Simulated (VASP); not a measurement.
# Al3SiNi (Pm-3m) in VASP: a series of runs

Al3SiNi is run at these levels: PBE; tasks: single point.

Everything below comes from runs of VASP 6.6.1. Logs are shortened: lines on timing, memory, paths and dates and some standing lists are left out, and cuts for length are marked.

## Step 1: The cell of the first run

The structure is cubic, space group Pm-3m (No. 221). The conventional cell has a = 4.014 Å, b = 4.014 Å, c = 4.014 Å, α = 90.00°, β = 90.00°, γ = 90.00°. Al (site symmetry 4/mmm) has 2 Si at 2.01 Å within 2.7 Å. Si (site symmetry m-3m) has 6 Al at 2.01 Å within 2.7 Å. Ni (site symmetry m-3m) has 12 Al at 2.84 Å and 8 Si at 3.48 Å within 3.7 Å.

The cell was generated, and may not be a known phase.

## Step 2: Single point, PBE, collinear spin, ferromagnetic start

The input, INCAR:

```
SYSTEM = Al3SiNi
ALGO = Normal
EDIFF = 1E-6
ENCUT = 520
GGA = PE
ISIF = 2
ISMEAR = 0
ISPIN = 2
LASPH = .True.
LCHARG = .False.
LMAXMIX = 4
LORBIT = 11
LREAL = .False.
LWAVE = .False.
MAGMOM = 0 0 0 0 2
NBANDS = 24
NELM = 150
PREC = Accurate
SIGMA = 0.1
```

The input, KPOINTS:

```
k-points
0
Gamma
  4 4 4
  0 0 0
```

The input, POSCAR:

```
Al3SiNi
1.0
    4.0141390900      0.0000000000      0.0000000000
    0.0000000000      4.0141390900      0.0000000000
    0.0000000000      0.0000000000      4.0141390900
Al Si Ni
3 1 1
Direct
    0.0000000000      0.5000000000      0.5000000000
    0.5000000000      0.5000000000      0.0000000000
    0.5000000000      0.0000000000      0.5000000000
    0.5000000000      0.5000000000      0.5000000000
    0.0000000000      0.0000000000      0.0000000000
```

Potentials or basis: VASP PAW PBE potentials, release 64 (Al, Si, Ni).

The run is started by

```
$ cat potpaw_PBE.64/Al/POTCAR potpaw_PBE.64/Si/POTCAR potpaw_PBE.64/Ni/POTCAR > POTCAR
$ mpirun -np 1 vasp_std > vasp.out
```

OUTCAR:

```text
SYSTEM = Al3SiNi
   EDIFF = 1E-6
   ENCUT = 520
   GGA = PE
   ISIF = 2
   ISMEAR = 0
   ISPIN = 2
   LASPH = .True.
   LORBIT = 11
   LREAL = .False.
   NELM = 150
   PREC = Accurate

 ion  position               nearest neighbor table
   1  0.000  0.500  0.500-   4 2.01   4 2.01   2 2.84   5 2.84   2 2.84   5 2.84   3 2.84   5 2.84
                             5 2.84   2 2.84   3 2.84   3 2.84   2 2.84   3 2.84
   2  0.500  0.500  0.000-   4 2.01   4 2.01   1 2.84   5 2.84   1 2.84   3 2.84   3 2.84   3 2.84
                             5 2.84   3 2.84   1 2.84   5 2.84   1 2.84   5 2.84
   3  0.500  0.000  0.500-   4 2.01   4 2.01   1 2.84   5 2.84   2 2.84   5 2.84   1 2.84   2 2.84
                             2 2.84   2 2.84   1 2.84   5 2.84   5 2.84   1 2.84
   4  0.500  0.500  0.500-   1 2.01   2 2.01   3 2.01   2 2.01   3 2.01   1 2.01
   5  0.000  0.000  0.000-   1 2.84   2 2.84   3 2.84   1 2.84   3 2.84   1 2.84   2 2.84   1 2.84
                             2 2.84   3 2.84   3 2.84   2 2.84

  LATTYP: Found a simple cubic cell.
 ALAT       =     4.0141390900

  Lattice vectors:

 A1 = (   4.0141390900,   0.0000000000,   0.0000000000)
 A2 = (   0.0000000000,   4.0141390900,   0.0000000000)
 A3 = (   0.0000000000,   0.0000000000,   4.0141390900)

Analysis of symmetry for initial positions (statically):
=====================================================================
 Subroutine PRICEL returns:
 Original cell was already a primitive cell.

 Routine SETGRP: Setting up the symmetry group for a
 simple cubic supercell.

 Subroutine GETGRP returns: Found 48 space group operations
 (whereof 48 operations were pure point group operations)
 out of a pool of 48 trial point group operations.

The static configuration has the point symmetry O_h .

Analysis of symmetry for dynamics (positions and initial velocities):
=====================================================================
 Subroutine PRICEL returns:
 Original cell was already a primitive cell.

 Routine SETGRP: Setting up the symmetry group for a
 simple cubic supercell.

 Subroutine GETGRP returns: Found 48 space group operations
 (whereof 48 operations were pure point group operations)
 out of a pool of 48 trial point group operations.

The dynamic configuration has the point symmetry O_h .

Analysis of structural, dynamic, and magnetic symmetry:
=====================================================================
 Subroutine PRICEL returns:
 Original cell was already a primitive cell.

 Routine SETGRP: Setting up the symmetry group for a
 simple cubic supercell.

 Subroutine GETGRP returns: Found 48 space group operations
 (whereof 48 operations were pure point group operations)
 out of a pool of 48 trial point group operations.

The overall configuration has the point symmetry O_h .

[... 130 lines left out ...]
 number of electron      22.9999977 magnetization      -0.0005149

 Free energy of the ion-electron system (eV)
  ---------------------------------------------------
  ext. energy  EPLUGINS =         0.00000000
  ---------------------------------------------------
  free energy    TOTEN  =       -12.93372140 eV

  energy without entropy =      -12.92991070  energy(sigma->0) =      -12.93181605

 E-fermi :  10.0787     XC(G=0): -11.2741

 val. band max:       10.0119723643   @ k =   0.5000   0.0000   0.0000
 cond. band min:      10.2607558873   @ k =   0.0000   0.0000   0.0000
 fundamental gap:      0.2487835230
 Fermi energy:        10.0787007373

 spin component 1

 k-point     1 :       0.0000    0.0000    0.0000
  band No.  band energies     occupation
      1      -3.8749      1.00000
      2       4.3356      1.00000
      3       4.3356      1.00000
      4       4.3356      1.00000
      5       6.3249      1.00000
      6       6.7552      1.00000
[... 249 lines left out ...]
     22      20.8670      0.00000
     23      20.8670      0.00000
 Fermi energy:        10.0787007373

 spin component 2

 k-point     1 :       0.0000    0.0000    0.0000
  band No.  band energies     occupation
      1      -3.8750      1.00000
      2       4.3355      1.00000
      3       4.3355      1.00000
      4       4.3355      1.00000
      5       6.3247      1.00000
      6       6.7551      1.00000
[... 249 lines left out ...]
     22      20.8668      0.00000
     23      20.8668      0.00000
 [bands above 23 left out]

------------------------ aborting loop because EDIFF is reached ----------------------------------------

  FORCE on cell =-STRESS in cart. coord.  units (eV):
  Direction    XX          YY          ZZ          XY          YZ          ZX
  --------------------------------------------------------------------------------------
  -------------------------------------------------------------------------------------
  Total       25.1761149     25.1761149     25.1761149     -0.0000000      0.0000000     -0.0000000
  in kB      623.6228863    623.6228863    623.6228863     -0.0000000      0.0000000     -0.0000000
  external PRESSURE =     623.6228863 kB  Pullay stress =       0.0000000 kB

 VOLUME and BASIS-vectors are now :
 -----------------------------------------------------------------------------
  energy-cutoff  :      520.00
  volume of cell :       64.68
      direct lattice vectors                 reciprocal lattice vectors
     4.014139090  0.000000000  0.000000000     0.249119420  0.000000000  0.000000000
     0.000000000  4.014139090  0.000000000     0.000000000  0.249119420  0.000000000
     0.000000000  0.000000000  4.014139090     0.000000000  0.000000000  0.249119420

 POSITION                                       TOTAL-FORCE (eV/Angst)
 -----------------------------------------------------------------------------------
      0.00000      2.00707      2.00707         0.000000      0.000000      0.000000
      2.00707      2.00707      0.00000         0.000000      0.000000      0.000000
      2.00707      0.00000      2.00707         0.000000      0.000000      0.000000
      2.00707      2.00707      2.00707         0.000000      0.000000      0.000000
      0.00000      0.00000      0.00000         0.000000      0.000000      0.000000
 -----------------------------------------------------------------------------------
    total drift:                                0.000000     -0.000000     -0.000000

  FREE ENERGIE OF THE ION-ELECTRON SYSTEM (eV)
  ---------------------------------------------------
  free  energy   TOTEN  =       -12.9337214030 eV

  energy  without entropy=      -12.9299107030  energy(sigma->0) =      -12.93181605

 total charge

# of ion       s       p       d       tot
------------------------------------------
    1        0.467   0.465   0.000   0.932
    2        0.467   0.465   0.000   0.932
    3        0.467   0.465   0.000   0.932
    4        0.928   1.462   0.000   2.391
    5        0.434   0.286   8.430   9.151
--------------------------------------------------
tot          2.763   3.145   8.430  14.338

 magnetization (x)

# of ion       s       p       d       tot
------------------------------------------
    1        0.000   0.000   0.000   0.000
    2        0.000   0.000   0.000   0.000
    3        0.000   0.000   0.000   0.000
    4       -0.000  -0.000   0.000  -0.000
    5       -0.000  -0.000   0.000   0.000
--------------------------------------------------
tot         -0.000  -0.000   0.000   0.000
```

OSZICAR:

```text
N       E                     dE             d eps       ncg     rms          rms(c)
DAV:   1     0.932839905030E+02    0.93284E+02   -0.89019E+03   960   0.876E+02
DAV:   2    -0.134253611187E+02   -0.10671E+03   -0.98001E+02  1072   0.193E+02
DAV:   3    -0.202979345899E+02   -0.68726E+01   -0.66741E+01  1184   0.493E+01
DAV:   4    -0.204669166341E+02   -0.16898E+00   -0.16874E+00  1168   0.764E+00
DAV:   5    -0.204727777663E+02   -0.58611E-02   -0.58608E-02  1248   0.154E+00    0.350E+01
DAV:   6    -0.669609436183E+02   -0.46488E+02   -0.51874E+02  1144   0.246E+02    0.937E+01
DAV:   7    -0.296333081390E+02    0.37328E+02   -0.58929E+01  1096   0.554E+01    0.287E+01
DAV:   8    -0.152362897626E+02    0.14397E+02   -0.17519E+01  1128   0.596E+01    0.147E+01
DAV:   9    -0.135261191798E+02    0.17102E+01   -0.27692E+00  1392   0.218E+01    0.876E+00
DAV:  10    -0.130574587509E+02    0.46866E+00   -0.28307E+00  1200   0.240E+01    0.448E+00
DAV:  11    -0.130803677993E+02   -0.22909E-01   -0.19203E+00  1128   0.156E+01    0.368E+00
DAV:  12    -0.129372433460E+02    0.14312E+00   -0.52846E-01  1136   0.958E+00    0.881E-01
DAV:  13    -0.129335012826E+02    0.37421E-02   -0.40477E-02  1424   0.198E+00    0.301E-01
DAV:  14    -0.129339769993E+02   -0.47572E-03   -0.14104E-03  1344   0.235E-01    0.195E-01
DAV:  15    -0.129337829895E+02    0.19401E-03   -0.34798E-04  1312   0.194E-01    0.885E-02
DAV:  16    -0.129337265023E+02    0.56487E-04   -0.98728E-05  1416   0.830E-02    0.417E-02
DAV:  17    -0.129337217528E+02    0.47495E-05   -0.67431E-05  1352   0.890E-02    0.191E-02
DAV:  18    -0.129337214030E+02    0.34982E-06   -0.64144E-06  1088   0.179E-02
   1 F= -.12933721E+02 E0= -.12931816E+02  d E =-.381070E-02  mag=     0.0001
```

Wall time 31 s (1 thread of Intel Xeon Platinum 8488C (Sapphire Rapids), shared host); peak memory 0.19 GiB.

What came out:

* Free energy: -12.9337 eV
* Pressure: 62.4 GPa
* Net moment: 0.00 μB per cell
* Valence electrons inside the program's atomic spheres: Al 0.93; Si 2.39; Ni 9.15

Levels at points of the mesh, in eV from the Fermi level:
Spin up:
```csv
k point,band 8,band 9,band 10,band 11,band 12,band 13,band 14,band 15
"(0.00, 0.00, 0.00)",-1.51,-1.51,-1.51,0.18,0.18,3.62,3.62,3.62
"(0.50, 0.00, 0.00)",-1.21,-1.09,-1.09,-0.83,-0.83,-0.68,-0.07,2.69
"(0.50, 0.50, 0.00)",-1.86,-1.22,-1.14,1.09,1.23,1.23,1.62,1.62
"(0.50, 0.50, 0.50)",-1.64,-1.12,-1.12,-0.97,-0.97,-0.97,5.64,5.64
```
Spin down:
| k point | band 9 | band 10 | band 11 | band 12 | band 13 | band 14 |
| --- | --- | --- | --- | --- | --- | --- |
| (0.00, 0.00, 0.00) | -1.51 | -1.51 | 0.18 | 0.18 | 3.62 | 3.62 |
| (0.50, 0.00, 0.00) | -1.09 | -1.09 | -0.83 | -0.83 | -0.68 | -0.07 |
| (0.50, 0.50, 0.00) | -1.22 | -1.14 | 1.09 | 1.23 | 1.23 | 1.62 |
| (0.50, 0.50, 0.50) | -1.12 | -1.12 | -0.97 | -0.97 | -0.97 | 5.64 |

Caveat: the k points lie up to 0.39 Å⁻¹ apart; the moments typed at the start vanished in this run.

## Step 3: Single point, PBE

This run uses another cell than the first one, of 20.66 Å³/atom.

The input, INCAR:

```
SYSTEM = Al3SiNi
ALGO = Fast
EDIFF = 1E-6
ENCUT = 520
GGA = PE
ISIF = 2
ISMEAR = 0
LASPH = .True.
LCHARG = .False.
LREAL = .False.
LWAVE = .False.
NBANDS = 20
NELM = 100
PREC = Accurate
SIGMA = 0.1
```

The input, KPOINTS:

```
k-points
0
Gamma
  8 8 8
  0 0 0
```

Edit POSCAR of step 2 so:

```diff
@@ -2,5 +2,5 @@
 1.0
-    4.0141390900      0.0000000000      0.0000000000
-    0.0000000000      4.0141390900      0.0000000000
-    0.0000000000      0.0000000000      4.0141390900
+    4.6923657068      0.0000000000      0.0000000000
+    0.0000000000      4.6923657068      0.0000000000
+    0.0000000000      0.0000000000      4.6923657068
 Al Si Ni
```

Potentials or basis: VASP PAW PBE potentials, release 64 (Al, Si, Ni).

The run is started by

```
$ cat potpaw_PBE.64/Al/POTCAR potpaw_PBE.64/Si/POTCAR potpaw_PBE.64/Ni/POTCAR > POTCAR
$ mpirun -np 1 vasp_std > vasp.out
```

It took 51 s on 1 thread of Intel Xeon Platinum 8488C (Sapphire Rapids), shared host; peak memory 0.25 GiB.

The run converged. Its results:

| Item | Value |
| --- | --- |
| Free energy | -17.7663 eV |
| Pressure | 0.0 GPa |
| Band gap on the k mesh | zero (an odd number of electrons rules out a gap without spin polarisation) |

Levels at points of the mesh, in eV from the Fermi level:
| k point | band 10 | band 11 | band 12 | band 13 | band 14 | band 15 |
| --- | --- | --- | --- | --- | --- | --- |
| (0.00, 0.00, 0.00) | -0.64 | -0.24 | -0.24 | 2.86 | 2.86 | 2.86 |
| (0.50, 0.00, 0.00) | -0.55 | -0.54 | -0.37 | 0.22 | 0.22 | 2.20 |
| (0.50, 0.50, 0.00) | -0.51 | -0.04 | 1.27 | 1.27 | 1.58 | 1.58 |
| (0.50, 0.50, 0.50) | -0.49 | -0.47 | -0.47 | -0.47 | 3.97 | 3.97 |

Spin polarisation is off, so any magnetic state and its effect on volume and gap are missing.

[end of part 1 of 2]

The gap in the log of VASP goes by the Fermi energy; the results here count the filled bands.